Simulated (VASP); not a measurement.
# MgS (Fm-3m) in VASP: single point with r2SCAN

Aim: the single point of MgS with r2SCAN.

Everything below comes from runs of VASP 6.6.1. Logs are shortened: lines on timing, memory, paths and dates and some standing lists are left out, and cuts for length are marked.

### 1 The cell of the first run

It takes space group Fm-3m (No. 225, cubic). Conventional cell: a = 5.174 Å, b = 5.174 Å, c = 5.174 Å, α = 90.00°, β = 90.00°, γ = 90.00°. Within 3.4 Å of Mg (site symmetry m-3m) lie 6 S at 2.59 Å. S (site symmetry m-3m) has 6 Mg at 2.59 Å within 3.4 Å.

### 2 Single point, r2SCAN

The input, POSCAR:

```
MgS
1.0
    0.0000000000      2.5872050300      2.5872050300
    2.5872050300      0.0000000000      2.5872050300
    2.5872050300      2.5872050300      0.0000000000
Mg S
1 1
Direct
    0.0000000000      0.0000000000      0.0000000000
    0.5000000000      0.5000000000      0.5000000000
```

The input, INCAR.step1:

```
SYSTEM = MgS
PREC = Accurate
ENCUT = 660
ISMEAR = -1
SIGMA = 0.1
LREAL = .FALSE.
LASPH = .TRUE.
NELM = 120
NBANDS = 11
GGA = PE
ALGO = Normal
EDIFF = 1E-5
LWAVE = .TRUE.
LCHARG = .FALSE.
GGA_COMPAT = .FALSE.
```

The input, INCAR.step2:

```
SYSTEM = MgS
PREC = Accurate
ENCUT = 660
EDIFF = 1E-6
ISMEAR = -1
SIGMA = 0.1
LREAL = .FALSE.
LASPH = .TRUE.
NELM = 120
ALGO = Normal
ISIF = 2
LWAVE = .FALSE.
LCHARG = .FALSE.
METAGGA = R2SCAN
LMIXTAU = .TRUE.
NBANDS = 11
ISTART = 1
GGA_COMPAT = .FALSE.
```

The input, KPOINTS:

```
regular mesh
0
G
  9 9 9
  0 0 0
```

Potentials or basis: VASP PAW PBE potentials, release 64 (Mg, S).

Started as:

```
cat potpaw_PBE.64/Mg/POTCAR potpaw_PBE.64/S/POTCAR > POTCAR
cp INCAR.step1 INCAR
mpirun -np 1 vasp_std > vasp.out
cp INCAR.step2 INCAR
mpirun -np 1 vasp_std > vasp.out
```

OUTCAR:

```text
SYSTEM = MgS
   PREC = Accurate
   ENCUT = 660
   EDIFF = 1E-6
   ISMEAR = -1
   LREAL = .FALSE.
   LASPH = .TRUE.
   NELM = 120
   ISIF = 2
   METAGGA = R2SCAN
   ISTART = 1

 ion  position               nearest neighbor table
   1  0.000  0.000  0.000-   2 2.59   2 2.59   2 2.59   2 2.59   2 2.59   2 2.59
   2  0.500  0.500  0.500-   1 2.59   1 2.59   1 2.59   1 2.59   1 2.59   1 2.59

  LATTYP: Found a face centered cubic cell.
 ALAT       =     5.1744100600

  Lattice vectors:

 A1 = (   0.0000000000,   2.5872050300,   2.5872050300)
 A2 = (   2.5872050300,   0.0000000000,   2.5872050300)
 A3 = (   2.5872050300,   2.5872050300,   0.0000000000)

Analysis of symmetry for initial positions (statically):
=====================================================================
 Subroutine PRICEL returns:
 Original cell was already a primitive cell.

 Routine SETGRP: Setting up the symmetry group for a
 face centered cubic supercell.

 Subroutine GETGRP returns: Found 48 space group operations
 (whereof 48 operations were pure point group operations)
 out of a pool of 48 trial point group operations.

The static configuration has the point symmetry O_h .

Analysis of symmetry for dynamics (positions and initial velocities):
=====================================================================
 Subroutine PRICEL returns:
 Original cell was already a primitive cell.

 Routine SETGRP: Setting up the symmetry group for a
 face centered cubic supercell.

 Subroutine GETGRP returns: Found 48 space group operations
 (whereof 48 operations were pure point group operations)
 out of a pool of 48 trial point group operations.

The dynamic configuration has the point symmetry O_h .

 Subroutine INISYM returns: Found 48 space group operations
 (whereof 48 operations are pure point group operations),
 and found     1 'primitive' translations

----------------------------------------------------------------------------------------

                                     Primitive cell

  volume of cell :      34.6356

  direct lattice vectors                    reciprocal lattice vectors
     0.000000000  2.587205030  2.587205030    -0.193258746  0.193258746  0.193258746
     2.587205030  0.000000000  2.587205030     0.193258746 -0.193258746  0.193258746
     2.587205030  2.587205030  0.000000000     0.193258746  0.193258746 -0.193258746

  length of vectors
     3.658860442  3.658860442  3.658860442     0.334733967  0.334733967  0.334733967

  position of ions in fractional coordinates (direct lattice)
     0.000000000  0.000000000  0.000000000
     0.500000000  0.500000000  0.500000000

  ion indices of the primitive-cell ions
   primitive index   ion index
                 1           1
                 2           2

----------------------------------------------------------------------------------------

 KPOINTS: regular mesh

Automatic generation of k-mesh.
 Grid dimensions read from file:
 generate k-points for:    9    9    9

 Generating k-lattice:

  Cartesian coordinates                     Fractional coordinates (reciprocal lattice)
    -0.021473194  0.021473194  0.021473194     0.111111111  0.000000000  0.000000000
     0.021473194 -0.021473194  0.021473194     0.000000000  0.111111111  0.000000000
     0.021473194  0.021473194 -0.021473194     0.000000000  0.000000000  0.111111111

  Length of vectors
     0.037192663  0.037192663  0.037192663

  Shift w.r.t. Gamma in fractional coordinates (k-lattice)
     0.000000000  0.000000000  0.000000000

 Subroutine IBZKPT returns following result:
 ===========================================

 Found     35 irreducible k-points:

 Following reciprocal coordinates:
            Coordinates               Weight
  0.000000  0.000000  0.000000      1.000000
  0.111111  0.000000  0.000000      8.000000
  0.222222  0.000000  0.000000      8.000000
  0.333333  0.000000  0.000000      8.000000
  0.444444  0.000000  0.000000      8.000000
  0.111111  0.111111  0.000000      6.000000
[... 16 lines left out ...]
 -0.333333  0.333333  0.000000     12.000000
  0.444444  0.444444  0.000000      6.000000
 [... further k-points ...]
   k-points           NKPTS =     35   k-points in BZ     NKDIM =     35   number of bands    NBANDS=     11
   number of dos      NEDOS =    301   number of ions     NIONS =      2
   total plane-waves  NPLWV =  32768
   dimension x,y,z NGX =    32 NGY =   32 NGZ =   32
   dimension x,y,z NGXF=    64 NGYF=   64 NGZF=   64
   ions per type =               1   1
   NGX,Y,Z   is equivalent  to a cutoff of  14.54, 14.54, 14.54 a.u.
   NGXF,Y,Z  is equivalent  to a cutoff of  29.08, 29.08, 29.08 a.u.
 SYSTEM =  MgS
   PREC   = accura    normal or accurate (medium, high low for compatibility)
   ISTART =      1    job   : 0-new  1-cont  2-samecut
   ICHARG =      0    charge: 1-file 2-atom 10-const
   ISPIN  =      1    spin polarized calculation?
   LNONCOLLINEAR =      F non collinear calculations
   LSORBIT =      F    spin-orbit coupling
   LASPH  =      T    aspherical Exc in radial PAW
   ENCUT  =  660.0 eV  48.51 Ry    6.96 a.u.   7.66  7.66  7.66*2*pi/ulx,y,z
   NELM   =    120;   NELMIN=  2; NELMDL=  0     # of ELM steps
   EDIFF  = 0.1E-05   stopping-criterion for ELM
   LREAL  =      F    real-space projection
   EDIFFG = 0.1E-04   stopping-criterion for IOM
   NSW    =      0    number of steps for IOM
   IBRION =     -1    ionic relax: 0-MD 1-quasi-New 2-CG
   NFREE  =      0    steps in history (QN), initial steepest desc. (CG)
   ISIF   =      2    stress and relaxation
   ISYM   =      2    0-nonsym 1-usesym 2-fastsym
   POTIM  = 0.5000    time-step for ionic-motion
   TEBEG  =    0.0;   TEEND  =   0.0 temperature during run
   PSTRESS=    0.0 pullay stress
   NELECT =       8.0000    total number of electrons
   NUPDOWN=      -1.0000    fix difference up-down
   EMIN   =  10.00;   EMAX   =-10.00  energy-range for DOS
   EFERMI =   0.00;   METHOD = LEGACY
   ISMEAR =    -1;   SIGMA  =   0.10  broadening in eV -4-tet -1-fermi 0-gaus
   EFERMI_NEDOS =   21; number of points for ismear=-14 and -15
   IALGO  =     38    algorithm
   IMIX   =      4    mixing-type and parameters
     AMIX     =   0.40;   BMIX     =  1.00
     AMIX_MAG =   1.60;   BMIX_MAG =  1.00
  volume/ion in A,a.u.               =      17.32       116.87
  Fermi-wavevector in a.u.,A,eV,Ry     =   1.004455  1.898145 13.727334  1.008931
  Thomas-Fermi vector in A             =   2.137072
   LORBIT       =      0    0 simple, 1 ext, 2 COOP (PROOUT), +10 PAW based schemes
   METAGGA = R2SCAN    functional components
   LHFCALC =     F    Hartree Fock is set to
   AEXX    =    0.0000 exact exchange contribution
   IVDW    =     0    specifies the selected vdW correction
   LEPSILON=     F    determine dielectric tensor
   LRPA    =     F    only Hartree local field effects (RPA)
 non-spin polarized calculation
  energy-cutoff  :      660.00
  volume of cell :       34.64
 maximum number of plane-waves:      1363
   NGX = 15   NGY = 15   NGZ = 15

 number of electron       8.0000001 magnetization

 Free energy of the ion-electron system (eV)
  ---------------------------------------------------
  ext. energy  EPLUGINS =         0.00000000
  ---------------------------------------------------
  free energy    TOTEN  =       -15.51062953 eV

  energy without entropy =      -15.51062953  energy(sigma->0) =      -15.51062953

 E-fermi :   5.4985     XC(G=0): -10.1643

 val. band max:        3.6427004293   @ k =   0.0000   0.0000   0.0000
 cond. band min:       7.2438117050   @ k =   0.4444   0.4444   0.0000
 fundamental gap:      3.6011112757
 Fermi energy:         5.4985255862

 k-point     1 :       0.0000    0.0000    0.0000
  band No.  band energies     occupation
      1      -9.6392      2.00000
      2       3.6427      2.00000
      3       3.6427      2.00000
      4       3.6427      2.00000
      5       8.3994      0.00000
      6      12.1611      0.00000
      7      12.1611      0.00000
      8      12.1611      0.00000
      9      14.6026      0.00000
     10      14.6026      0.00000
     11      17.2333      0.00000

 k-point     2 :       0.1111    0.0000    0.0000
  band No.  band energies     occupation
      1      -9.5127      2.00000
      2       2.8010      2.00000
      3       3.5548      2.00000
      4       3.5548      2.00000
      5       9.0367      0.00000
      6      11.9211      0.00000
      7      12.3940      0.00000
      8      12.3940      0.00000
      9      14.0934      0.00000
     10      14.0934      0.00000
     11      17.6267      0.00000

 k-point     3 :       0.2222    0.0000    0.0000
  band No.  band energies     occupation
      1      -9.1619      2.00000
      2       1.2031      2.00000
      3       3.3503      2.00000
      4       3.3503      2.00000
      5       9.4624      0.00000
      6      12.2518      0.00000
      7      12.2518      0.00000
      8      12.5035      0.00000
      9      14.3243      0.00000
     10      14.3243      0.00000
     11      16.9144      0.00000

 k-point     4 :       0.3333    0.0000    0.0000
  band No.  band energies     occupation
      1      -8.6906      2.00000
      2      -0.2833      2.00000
      3       3.1428      2.00000
      4       3.1428      2.00000
      5       9.1592      0.00000
      6      11.6046      0.00000
      7      11.6046      0.00000
      8      14.1277      0.00000
      9      15.9284      0.00000
     10      15.9284      0.00000
     11      16.3502      0.00000

 k-point     5 :       0.4444    0.0000    0.0000
  band No.  band energies     occupation
      1      -8.3196      2.00000
      2      -1.1995      2.00000
      3       3.0190      2.00000
      4       3.0190      2.00000
      5       8.9166      0.00000
      6      11.2150      0.00000
      7      11.2150      0.00000
      8      15.0254      0.00000
      9      16.7571      0.00000
     10      18.0718      0.00000
     11      18.0718      0.00000
[... 211 lines left out ...]
 k-point    21 :       0.4444    0.3333    0.0000
  band No.  band energies     occupation
      1      -8.1019      2.00000
      2      -0.3091      2.00000
      3       1.6906      2.00000
      4       2.0985      2.00000
      5       7.9500      0.00000
      6       9.2953      0.00000
      7      14.7944      0.00000
      8      15.2176      0.00000
      9      17.5145      0.00000
     10      18.4605      0.00000
     11      21.4377      0.00000

 k-point    22 :      -0.4444    0.3333    0.0000
  band No.  band energies     occupation
      1      -7.9082      2.00000
      2      -0.3722      2.00000
      3       0.7758      2.00000
      4       2.1753      2.00000
      5       8.1560      0.00000
      6      10.5974      0.00000
      7      14.2567      0.00000
      8      14.5291      0.00000
      9      17.3303      0.00000
     10      18.6263      0.00000
     11      21.3979      0.00000

 k-point    23 :      -0.3333    0.3333    0.0000
  band No.  band energies     occupation
      1      -7.9404      2.00000
      2      -0.0774      2.00000
      3       0.1928      2.00000
      4       2.4380      2.00000
      5       8.7296      0.00000
      6      12.1559      0.00000
      7      13.3101      0.00000
      8      13.7432      0.00000
      9      16.5097      0.00000
     10      16.8670      0.00000
     11      21.7693      0.00000

 k-point    24 :       0.4444    0.4444    0.0000
  band No.  band energies     occupation
      1      -7.9347      2.00000
      2      -0.6138      2.00000
      3       1.9160      2.00000
      4       1.9160      2.00000
      5       7.2438      0.00000
      6       8.5815      0.00000
      7      16.5696      0.00000
      8      17.0585      0.00000
      9      17.8622      0.00000
     10      17.8622      0.00000
     11      20.8696      0.00000

 [... further k-points ...]

------------------------ aborting loop because EDIFF is reached ----------------------------------------

  FORCE on cell =-STRESS in cart. coord.  units (eV):
  Direction    XX          YY          ZZ          XY          YZ          ZX
  --------------------------------------------------------------------------------------
  -------------------------------------------------------------------------------------
  Total        0.1953040      0.1953040      0.1953040      0.0000000      0.0000000      0.0000000
  in kB        9.0343986      9.0343986      9.0343986      0.0000000      0.0000000      0.0000000
  external PRESSURE =       9.0343986 kB  Pullay stress =       0.0000000 kB

 VOLUME and BASIS-vectors are now :
 -----------------------------------------------------------------------------
  energy-cutoff  :      660.00
  volume of cell :       34.64
      direct lattice vectors                 reciprocal lattice vectors
     0.000000000  2.587205030  2.587205030    -0.193258746  0.193258746  0.193258746
     2.587205030  0.000000000  2.587205030     0.193258746 -0.193258746  0.193258746
     2.587205030  2.587205030  0.000000000     0.193258746  0.193258746 -0.193258746

 POSITION                                       TOTAL-FORCE (eV/Angst)
 -----------------------------------------------------------------------------------
      0.00000      0.00000      0.00000        -0.000000      0.000000      0.000000
      2.58721      2.58721      2.58721         0.000000     -0.000000     -0.000000
 -----------------------------------------------------------------------------------
    total drift:                               -0.000000     -0.000000      0.000000

  FREE ENERGIE OF THE ION-ELECTRON SYSTEM (eV)
  ---------------------------------------------------
  free  energy   TOTEN  =       -15.5106295328 eV

  energy  without entropy=      -15.5106295309  energy(sigma->0) =      -15.51062953
```

It took 2 min on 1 thread of Intel Xeon 8481C, shared host; peak memory 0.2 GiB.

What came out:

* Free energy: -15.5106 eV
* Pressure: 0.9 GPa
* Band gap on the k mesh: 3.60 eV (least direct gap 4.76 eV)

Caveat: the PAW data sets were made with another functional, which shifts forces and pressure a little; an odd mesh through Γ misses points on the zone boundary, where band edges can lie. r2SCAN opens gaps a little over a GGA but as a rule still falls short of measured ones.
